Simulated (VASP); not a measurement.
# Fe (Fd-3m) in VASP: notebook

Fe is run at these levels: PBE; tasks: single point.

Everything below comes from runs of VASP 6.6.1. Logs are shortened: lines on timing, memory, paths and dates and some standing lists are left out, and cuts for length are marked.

### 1 The cell of the first run

It takes space group Fd-3m (No. 227, cubic). The conventional cell has a = 4.872 Å, b = 4.872 Å, c = 4.872 Å, α = 90.00°, β = 90.00°, γ = 90.00°. Fe (site symmetry -43m) has 4 Fe at 2.11 Å within 2.8 Å.

### 2 Single point, PBE, collinear spin, ferromagnetic start

Input file INCAR:

```
PREC     = Accurate       # precision mode
ENCUT    = 520            # plane-wave cutoff, eV
EDIFF    = 1E-6           # SCF threshold, eV
ISMEAR   = -1             # smearing method
SIGMA    = 0.03           # smearing width, eV
LREAL    = False          # projectors in reciprocal space
LASPH    = True           # aspherical terms in the spheres
NELM     = 150            # most SCF steps
ALGO     = Normal         # electronic algorithm
ISIF     = 2              # what is computed and relaxed
LWAVE    = False          # write WAVECAR
LCHARG   = True           # write CHGCAR
ISPIN    = 2              # spin polarisation
MAGMOM   = 3 3            # initial moments
LORBIT   = 11             # projections on sites
LMAXMIX  = 4              # l up to which the mixer works
GGA      = PE             # functional
LELF     = True           # ELF
LVHAR    = True         
NBANDS   = 19             # bands
```

Input file KPOINTS:

```
Automatic mesh
0
Gamma
  13 13 13
```

Input file POSCAR:

```
Fe
1.0
    0.0000000000      2.4361501089      2.4361501089
    2.4361501089      0.0000000000      2.4361501089
    2.4361501089      2.4361501089      0.0000000000
Fe
2
Direct
    0.0000000000      0.0000000000      0.0000000000
    0.2500000000      0.2500000000      0.2500000000
```

Potentials or basis: VASP PAW PBE potentials, release 64 (Fe).

The run is started by

```sh
$ cat potpaw_PBE.64/Fe/POTCAR > POTCAR
$ mpirun -np 1 vasp_std > vasp.out
```

OUTCAR:

```text
PREC = Accurate
   ENCUT = 520
   EDIFF = 1E-6
   ISMEAR = -1
   LREAL = False
   LASPH = True
   NELM = 150
   ISIF = 2
   ISPIN = 2
   LORBIT = 11
   GGA = PE

 ion  position               nearest neighbor table
   1  0.000  0.000  0.000-   2 2.11   2 2.11   2 2.11   2 2.11
   2  0.250  0.250  0.250-   1 2.11   1 2.11   1 2.11   1 2.11

  LATTYP: Found a face centered cubic cell.
 ALAT       =     4.8723002178

  Lattice vectors:

 A1 = (   0.0000000000,   2.4361501089,   2.4361501089)
 A2 = (   2.4361501089,   0.0000000000,   2.4361501089)
 A3 = (   2.4361501089,   2.4361501089,   0.0000000000)

Analysis of symmetry for initial positions (statically):
=====================================================================
 Subroutine PRICEL returns:
 Original cell was already a primitive cell.

 Routine SETGRP: Setting up the symmetry group for a
 face centered cubic supercell.

 Subroutine GETGRP returns: Found 48 space group operations
 (whereof 24 operations were pure point group operations)
 out of a pool of 48 trial point group operations.

The static configuration has the point symmetry T_d .
 The point group associated with its full space group is O_h .

Analysis of symmetry for dynamics (positions and initial velocities):
=====================================================================
 Subroutine PRICEL returns:
 Original cell was already a primitive cell.

 Routine SETGRP: Setting up the symmetry group for a
 face centered cubic supercell.

 Subroutine GETGRP returns: Found 48 space group operations
 (whereof 24 operations were pure point group operations)
 out of a pool of 48 trial point group operations.

The dynamic configuration has the point symmetry T_d .
 The point group associated with its full space group is O_h .

Analysis of structural, dynamic, and magnetic symmetry:
=====================================================================
 Subroutine PRICEL returns:
 Original cell was already a primitive cell.

 Routine SETGRP: Setting up the symmetry group for a
 face centered cubic supercell.

 Subroutine GETGRP returns: Found 48 space group operations
 (whereof 24 operations were pure point group operations)
 out of a pool of 48 trial point group operations.

The overall configuration has the point symmetry T_d .
 The point group associated with its full space group is O_h .

 Subroutine INISYM returns: Found 48 space group operations
 (whereof 24 operations are pure point group operations),
 and found     1 'primitive' translations

----------------------------------------------------------------------------------------

                                     Primitive cell

  volume of cell :      28.9163

  direct lattice vectors                    reciprocal lattice vectors
     0.000000000  2.436150109  2.436150109    -0.205241868  0.205241868  0.205241868
     2.436150109  0.000000000  2.436150109     0.205241868 -0.205241868  0.205241868
     2.436150109  2.436150109  0.000000000     0.205241868  0.205241868 -0.205241868

  length of vectors
     3.445236524  3.445236524  3.445236524     0.355489344  0.355489344  0.355489344

  position of ions in fractional coordinates (direct lattice)
     0.000000000  0.000000000  0.000000000
     0.250000000  0.250000000  0.250000000

  ion indices of the primitive-cell ions
   primitive index   ion index
                 1           1
                 2           2

----------------------------------------------------------------------------------------

 KPOINTS: Automatic mesh

Automatic generation of k-mesh.
 Grid dimensions read from file:
 generate k-points for:   13   13   13

 Generating k-lattice:

  Cartesian coordinates                     Fractional coordinates (reciprocal lattice)
    -0.015787836  0.015787836  0.015787836     0.076923077  0.000000000  0.000000000
     0.015787836 -0.015787836  0.015787836     0.000000000  0.076923077  0.000000000
     0.015787836  0.015787836 -0.015787836     0.000000000  0.000000000  0.076923077

  Length of vectors
     0.027345334  0.027345334  0.027345334

  Shift w.r.t. Gamma in fractional coordinates (k-lattice)
     0.000000000  0.000000000  0.000000000

 Subroutine IBZKPT returns following result:
 ===========================================

 Found     84 irreducible k-points:

 Following reciprocal coordinates:
            Coordinates               Weight
  0.000000  0.000000  0.000000      1.000000
  0.076923  0.000000  0.000000      8.000000
  0.153846  0.000000  0.000000      8.000000
  0.230769  0.000000  0.000000      8.000000
  0.307692  0.000000  0.000000      8.000000
  0.384615  0.000000  0.000000      8.000000
[... 16 lines left out ...]
  0.384615  0.153846  0.000000     24.000000
  0.461538  0.153846  0.000000     24.000000
 [... further k-points ...]
   k-points           NKPTS =     84   k-points in BZ     NKDIM =     84   number of bands    NBANDS=     19
   number of dos      NEDOS =    301   number of ions     NIONS =      2
   total plane-waves  NPLWV =  21952
   dimension x,y,z NGX =    28 NGY =   28 NGZ =   28
   dimension x,y,z NGXF=    56 NGYF=   56 NGZF=   56
   ions per type =               2
   NGX,Y,Z   is equivalent  to a cutoff of  13.51, 13.51, 13.51 a.u.
   NGXF,Y,Z  is equivalent  to a cutoff of  27.02, 27.02, 27.02 a.u.
 SYSTEM =  unknown system
   PREC   = accura    normal or accurate (medium, high low for compatibility)
   ISTART =      0    job   : 0-new  1-cont  2-samecut
   ICHARG =      2    charge: 1-file 2-atom 10-const
   ISPIN  =      2    spin polarized calculation?
   LNONCOLLINEAR =      F non collinear calculations
   LSORBIT =      F    spin-orbit coupling
   LASPH  =      T    aspherical Exc in radial PAW
   ENCUT  =  520.0 eV  38.22 Ry    6.18 a.u.   6.41  6.41  6.41*2*pi/ulx,y,z
   NELM   =    150;   NELMIN=  2; NELMDL= -5     # of ELM steps
   EDIFF  = 0.1E-05   stopping-criterion for ELM
   LREAL  =      F    real-space projection
   EDIFFG = 0.1E-04   stopping-criterion for IOM
   NSW    =      0    number of steps for IOM
   IBRION =     -1    ionic relax: 0-MD 1-quasi-New 2-CG
   NFREE  =      0    steps in history (QN), initial steepest desc. (CG)
   ISIF   =      2    stress and relaxation
   ISYM   =      2    0-nonsym 1-usesym 2-fastsym
   POTIM  = 0.5000    time-step for ionic-motion
   TEBEG  =    0.0;   TEEND  =   0.0 temperature during run
   PSTRESS=    0.0 pullay stress
   NELECT =      16.0000    total number of electrons
   NUPDOWN=      -1.0000    fix difference up-down
   EMIN   =  10.00;   EMAX   =-10.00  energy-range for DOS
   EFERMI =   0.00;   METHOD = LEGACY
   ISMEAR =    -1;   SIGMA  =   0.03  broadening in eV -4-tet -1-fermi 0-gaus
   EFERMI_NEDOS =   21; number of points for ismear=-14 and -15
   IALGO  =     38    algorithm
   IMIX   =      4    mixing-type and parameters
     AMIX     =   0.40;   BMIX     =  1.00
     AMIX_MAG =   1.60;   BMIX_MAG =  1.00
  volume/ion in A,a.u.               =      14.46        97.57
  Fermi-wavevector in a.u.,A,eV,Ry     =   1.344005  2.539801 24.576865  1.806349
  Thomas-Fermi vector in A             =   2.472033
   LORBIT       =     11    0 simple, 1 ext, 2 COOP (PROOUT), +10 PAW based schemes
   GGA     = PE    functional components
   LHFCALC =     F    Hartree Fock is set to
   AEXX    =    0.0000 exact exchange contribution
   IVDW    =     0    specifies the selected vdW correction
   LEPSILON=     F    determine dielectric tensor
   LRPA    =     F    only Hartree local field effects (RPA)
 spin polarized calculation
  energy-cutoff  :      520.00
  volume of cell :       28.92
 maximum number of plane-waves:       794
 NGX is ok and might be reduce to    28
   NGX = 13   NGY = 13   NGZ = 13

 number of electron      16.0000008 magnetization       0.0004259

 number of electron      16.0000008 magnetization      -0.0001025

 Free energy of the ion-electron system (eV)
  ---------------------------------------------------
  ext. energy  EPLUGINS =         0.00000000
  ---------------------------------------------------
  free energy    TOTEN  =       -13.99624238 eV

  energy without entropy =      -13.98918324  energy(sigma->0) =      -13.99271281

 E-fermi :   3.5908     XC(G=0): -11.5182

 val. band max:        3.5800047210   @ k =   0.3077   0.1538   0.0769
 cond. band min:       3.5915622503   @ k =   0.3846   0.0000   0.0000
 fundamental gap:      0.0115575292
 Fermi energy:         3.5907513130

 spin component 1

 k-point     1 :       0.0000    0.0000    0.0000
  band No.  band energies     occupation
      1      -3.0507      1.00000
      2       0.8628      1.00000
      3       0.8628      1.00000
      4       1.1630      1.00000
      5       1.1630      1.00000
      6       1.1630      1.00000
[... 11 lines left out ...]
     18      19.4294      0.00000
     19      20.6367      0.00000
[... 485 lines left out ...]
 k-point    24 :       0.4615    0.1538    0.0000
  band No.  band energies     occupation
      1      -0.0096      1.00000
      2       0.3500      1.00000
      3       1.1056      1.00000
      4       1.1794      1.00000
      5       1.3677      1.00000
      6       1.7843      1.00000
[... 11 lines left out ...]
     18      21.9755      0.00000
     19      23.6697      0.00000

 [... further k-points ...]

 spin component 2

 k-point     1 :       0.0000    0.0000    0.0000
  band No.  band energies     occupation
      1      -3.0508      1.00000
      2       0.8628      1.00000
      3       0.8628      1.00000
      4       1.1630      1.00000
      5       1.1630      1.00000
      6       1.1630      1.00000
[... 11 lines left out ...]
     18      19.4294      0.00000
     19      20.6367      0.00000
[... 485 lines left out ...]
 k-point    24 :       0.4615    0.1538    0.0000
  band No.  band energies     occupation
      1      -0.0097      1.00000
      2       0.3500      1.00000
      3       1.1056      1.00000
      4       1.1794      1.00000
      5       1.3677      1.00000
      6       1.7843      1.00000
[... 11 lines left out ...]
     18      21.9754      0.00000
     19      23.6696      0.00000

 [... further k-points ...]
[... 5 lines left out ...]
  --------------------------------------------------------------------------------------
  -------------------------------------------------------------------------------------
  Total       -0.2559138     -0.2559138     -0.2559138      0.0000000      0.0000000      0.0000000
  in kB      -14.1795420    -14.1795420    -14.1795420      0.0000000      0.0000000      0.0000000
  external PRESSURE =     -14.1795420 kB  Pullay stress =       0.0000000 kB

 VOLUME and BASIS-vectors are now :
 -----------------------------------------------------------------------------
  energy-cutoff  :      520.00
  volume of cell :       28.92
      direct lattice vectors                 reciprocal lattice vectors
     0.000000000  2.436150109  2.436150109    -0.205241868  0.205241868  0.205241868
     2.436150109  0.000000000  2.436150109     0.205241868 -0.205241868  0.205241868
     2.436150109  2.436150109  0.000000000     0.205241868  0.205241868 -0.205241868

 POSITION                                       TOTAL-FORCE (eV/Angst)
 -----------------------------------------------------------------------------------
      0.00000      0.00000      0.00000        -0.000000     -0.000000     -0.000000
      1.21808      1.21808      1.21808         0.000000      0.000000      0.000000
 -----------------------------------------------------------------------------------
    total drift:                                0.000000      0.000000      0.000000

  FREE ENERGIE OF THE ION-ELECTRON SYSTEM (eV)
  ---------------------------------------------------
  free  energy   TOTEN  =       -13.9962423790 eV

  energy  without entropy=      -13.9891832449  energy(sigma->0) =      -13.99271281

 total charge

# of ion       s       p       d       tot
------------------------------------------
    1        0.584   0.437   6.461   7.482
    2        0.584   0.437   6.461   7.482
--------------------------------------------------
tot          1.168   0.873  12.922  14.964

 magnetization (x)

# of ion       s       p       d       tot
------------------------------------------
    1       -0.000  -0.000   0.000   0.000
    2       -0.000  -0.000   0.000   0.000
--------------------------------------------------
tot         -0.000  -0.000   0.000   0.000
```

Wall time 1.7 min (1 thread of Intel Xeon Platinum 8259CL at 2.50GHz (Skylake/Cascade Lake), shared host); peak memory 0.21 GiB.

What came out:

- Free energy: -13.9962 eV
- Pressure: -1.4 GPa
- Band gap on the k mesh: zero (filled and empty bands overlap)
- Net moment: 0.00 μB per cell
- Valence electrons inside the program's atomic spheres: Fe 7.48

Caveat: the starting moments collapsed, and a magnetic state may lie lower.

(Part 1 of 2 ends here.)
